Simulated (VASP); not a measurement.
# CsH in VASP: single point with PBEsol

Aim: the single point of CsH with PBEsol.

Program: VASP 6.6.1. These are calculated values, not measurements. Logs are shortened: lines on timing, memory, paths and dates and some standing lists are left out, and cuts for length are marked.

## Step 1: The cell of the first run

The cell holds a slab with vacuum, 4 atoms: a = 4.420 Å, b = 6.250 Å, c = 18.210 Å, α = 90.00°, β = 90.00°, γ = 90.00°.

## Step 2: Single point, PBEsol

INCAR

```
ALGO = Normal
DIPOL = 0.5 0.5 0.500
EDIFF = 1E-6
EFIELD = -0.5
ENCUT = 520
GGA = PS
IDIPOL = 3
ISIF = 2
ISMEAR = -1
LASPH = T
LCHARG = T
LDIPOL = T
LELF = T
LREAL = F
LVACPOTAV = T
LVHAR = T
LWAVE = F
NBANDS = 18
NELM = 100
PREC = Accurate
SIGMA = 0.02
```

KPOINTS

```
k-points
0
Gamma
  7 5 1
```

POSCAR

```
CsH
1.0
    4.4196356466      0.0000000000      0.0000000000
    0.0000000000      6.2503086722      0.0000000000
    0.0000000000      0.0000000000     18.2098000000
Cs H
2 2
Direct
    0.2500000000      0.0000000000      0.4421416276
    0.7500000000      0.5000000000      0.5578579024
    0.2500000000      0.5000000000      0.4593661583
    0.7500000000      0.0000000000      0.5406343117
```

Potentials or basis: VASP PAW PBE potentials, release 64 (Cs_sv, H).

Started as:

```console
cat potpaw_PBE.64/Cs_sv/POTCAR potpaw_PBE.64/H/POTCAR > POTCAR
mpirun -np 1 vasp_std > vasp.out
```

OUTCAR:

```text
EDIFF = 1E-6
   ENCUT = 520
   GGA = PS
   ISIF = 2
   ISMEAR = -1
   LASPH = T
   LREAL = F
   NELM = 100
   PREC = Accurate

 ion  position               nearest neighbor table
   1  0.250  0.000  0.442-
   2  0.750  0.500  0.558-
   3  0.250  0.500  0.459-
   4  0.750  0.000  0.541-

  LATTYP: Found a simple orthorhombic cell.
 ALAT       =     4.4196356466
 B/A-ratio  =     1.4142135624
 C/A-ratio  =     4.1202038937

  Lattice vectors:

 A1 = (   4.4196356466,   0.0000000000,   0.0000000000)
 A2 = (   0.0000000000,   6.2503086722,   0.0000000000)
 A3 = (   0.0000000000,   0.0000000000,  18.2098000000)

Analysis of symmetry for initial positions (statically):
=====================================================================
 Subroutine PRICEL returns:
 Original cell was already a primitive cell.

 Routine SETGRP: Setting up the symmetry group for a
 simple orthorhombic supercell.

 Subroutine GETGRP returns: Found  8 space group operations
 (whereof  2 operations were pure point group operations)
 out of a pool of  8 trial point group operations.

The static configuration has the point symmetry C_1h.
 The point group associated with its full space group is D_2h.

Analysis of symmetry for dynamics (positions and initial velocities):
=====================================================================
 An external electric field (EFIELD) may reduce the allowed symmetry operations
 Subroutine PRICEL returns:
 Original cell was already a primitive cell.

 Routine SETGRP: Setting up the symmetry group for a
 simple orthorhombic supercell.

 Subroutine GETGRP returns: Found  4 space group operations
 (whereof  2 operations were pure point group operations)
 out of a pool of  8 trial point group operations.

The dynamic configuration has the point symmetry C_1h.
 The point group associated with its full space group is C_2v.

 Subroutine INISYM returns: Found  4 space group operations
 (whereof  2 operations are pure point group operations),
 and found     1 'primitive' translations

----------------------------------------------------------------------------------------

                                     Primitive cell
[... 80 lines left out ...]
   ENCUT  =  520.0 eV  38.22 Ry    6.18 a.u.   8.22 11.62 33.86*2*pi/ulx,y,z
   NELM   =    100;   NELMIN=  2; NELMDL= -5     # of ELM steps
   EDIFF  = 0.1E-05   stopping-criterion for ELM
   LREAL  =      F    real-space projection
   EDIFFG = 0.1E-04   stopping-criterion for IOM
   NSW    =      0    number of steps for IOM
   IBRION =     -1    ionic relax: 0-MD 1-quasi-New 2-CG
   NFREE  =      0    steps in history (QN), initial steepest desc. (CG)
   ISIF   =      2    stress and relaxation
   ISYM   =      2    0-nonsym 1-usesym 2-fastsym
   POTIM  = 0.5000    time-step for ionic-motion
   TEBEG  =    0.0;   TEEND  =   0.0 temperature during run
   PSTRESS=    0.0 pullay stress
   NELECT =      20.0000    total number of electrons
   NUPDOWN=      -1.0000    fix difference up-down
   EMIN   =  10.00;   EMAX   =-10.00  energy-range for DOS
   EFERMI =   0.00;   METHOD = LEGACY
   ISMEAR =    -1;   SIGMA  =   0.02  broadening in eV -4-tet -1-fermi 0-gaus
   EFERMI_NEDOS =   21; number of points for ismear=-14 and -15
   IALGO  =     38    algorithm
   IMIX   =      4    mixing-type and parameters
     AMIX     =   0.40;   BMIX     =  1.00
     AMIX_MAG =   1.60;   BMIX_MAG =  1.00
  volume/ion in A,a.u.               =     125.76       848.65
  Fermi-wavevector in a.u.,A,eV,Ry     =   0.558754  1.055892  4.247817  0.312206
  Thomas-Fermi vector in A             =   1.593911
   LORBIT       =      0    0 simple, 1 ext, 2 COOP (PROOUT), +10 PAW based schemes
   GGA     = PS    functional components
   LHFCALC =     F    Hartree Fock is set to
   AEXX    =    0.0000 exact exchange contribution
   IVDW    =     0    specifies the selected vdW correction
   LEPSILON=     F    determine dielectric tensor
   LRPA    =     F    only Hartree local field effects (RPA)
 non-spin polarized calculation
  energy-cutoff  :      520.00
  volume of cell :      503.03
 maximum number of plane-waves:     13564
 NGX is ok and might be reduce to    36
   NGX = 17   NGY = 23   NGZ = 67

 dipolmoment           0.000000      0.000000      0.000000 electrons x Angstroem

 number of electron      19.9999997 magnetization

 dipolmoment           0.000000      0.000000     -0.290277 electrons x Angstroem

 Free energy of the ion-electron system (eV)
  ---------------------------------------------------
  ext. energy  EPLUGINS =         0.00000000
  ---------------------------------------------------
  free energy    TOTEN  =        -8.61163922 eV

  energy without entropy =       -8.61163922  energy(sigma->0) =       -8.61163922

 E-fermi :  -1.8766     XC(G=0):  -2.4444

 val. band max:       -2.3306127444   @ k =   0.4286   0.4000   0.0000
 cond. band min:      -1.4537262567   @ k =   0.0000   0.0000   0.0000
 fundamental gap:      0.8768864877
 Fermi energy:        -1.8765645330

 k-point     1 :       0.0000    0.0000    0.0000
  band No.  band energies     occupation
      1     -23.9636      2.00000
      2     -23.6823      2.00000
      3     -10.9274      2.00000
      4     -10.8616      2.00000
      5     -10.5821      2.00000
      6     -10.5820      2.00000
[... 229 lines left out ...]
      5     -10.8215      2.00000
      6     -10.5563      2.00000
[... 10 lines left out ...]
     17       2.0174      0.00000
     18       2.2373      0.00000

------------------------ aborting loop because EDIFF is reached ----------------------------------------

  FORCE on cell =-STRESS in cart. coord.  units (eV):
  Direction    XX          YY          ZZ          XY          YZ          ZX
  --------------------------------------------------------------------------------------
  -------------------------------------------------------------------------------------
  Total        1.0870665     -1.2419824     -0.1057415      0.0000000      0.0000000      0.0000000
  in kB        3.4623710     -3.9557873     -0.3367930      0.0000000      0.0000000      0.0000000
  external PRESSURE =      -0.2767364 kB  Pullay stress =       0.0000000 kB

 VOLUME and BASIS-vectors are now :
 -----------------------------------------------------------------------------
  energy-cutoff  :      520.00
  volume of cell :      503.03
      direct lattice vectors                 reciprocal lattice vectors
     4.419635647  0.000000000  0.000000000     0.226262995  0.000000000  0.000000000
     0.000000000  6.250308672  0.000000000     0.000000000  0.159992098  0.000000000
     0.000000000  0.000000000 18.209800000     0.000000000  0.000000000  0.054915485

 POSITION                                       TOTAL-FORCE (eV/Angst)
 -----------------------------------------------------------------------------------
      1.10491      0.00000      8.05131         0.000000      0.000000      0.144534
      3.31473      3.12515     10.15848         0.000000      0.000000      0.188603
      1.10491      3.12515      8.36497         0.000000      0.000000     -0.171698
      3.31473      0.00000      9.84484         0.000000      0.000000     -0.161439
 -----------------------------------------------------------------------------------
    total drift:                               -0.000000      0.000000     -0.000204

  FREE ENERGIE OF THE ION-ELECTRON SYSTEM (eV)
  ---------------------------------------------------
  free  energy   TOTEN  =        -8.6116392220 eV

  energy  without entropy=       -8.6116392219  energy(sigma->0) =       -8.61163922
```

OSZICAR:

```text
N       E                     dE             d eps       ncg     rms          rms(c)
DAV:   1     0.168760805163E+03    0.16876E+03   -0.57631E+03   432   0.726E+02
DAV:   2     0.247048628183E+02   -0.14406E+03   -0.13607E+03   672   0.142E+02
DAV:   3    -0.946249852547E+01   -0.34167E+02   -0.34053E+02   478   0.778E+01
[... 14 lines left out ...]
DAV:  18    -0.861160230276E+01   -0.12564E-03   -0.19769E-05   362   0.102E-02    0.255E-03
DAV:  19    -0.861163037563E+01   -0.28073E-04   -0.29139E-06   366   0.508E-03    0.647E-04
DAV:  20    -0.861163643937E+01   -0.60637E-05   -0.98239E-07   400   0.311E-03    0.869E-04
DAV:  21    -0.861163871693E+01   -0.22776E-05   -0.27711E-07   456   0.149E-03    0.328E-04
DAV:  22    -0.861163922198E+01   -0.50505E-06   -0.15960E-07   404   0.101E-03
   1 F= -.86116392E+01 E0= -.86116392E+01  d E =-.334217E-10
```

Wall time 3.2 min (1 thread of Intel Xeon Platinum 8275CL at 3.00GHz (Skylake/Cascade Lake), shared host); peak memory 0.57 GiB.

What came out:

- Free energy: -8.6116 eV
- Largest force: 0.189 eV/Å
- Band gap on the k mesh: 0.88 eV (least direct gap 1.44 eV)

Forces on the atoms (eV/Å):
```
Cs   0.000  0.000  0.145
Cs   0.000  0.000  0.189
H    0.000  0.000 -0.172
H    0.000  0.000 -0.161
```

Levels at points of the mesh, in eV from the valence-band top:
| k point | band 7 | band 8 | band 9 | band 10 | band 11 | band 12 | band 13 | band 14 |
| --- | --- | --- | --- | --- | --- | --- | --- | --- |
| (0.00, 0.00, 0.00) | -8.00 | -7.95 | -1.05 | -0.56 | 0.88 | 2.08 | 2.99 | 3.80 |

Caveat: the PAW data sets were made with another functional, which shifts forces and pressure a little; spin-orbit coupling is left out, which moves the levels of the heavy elements.
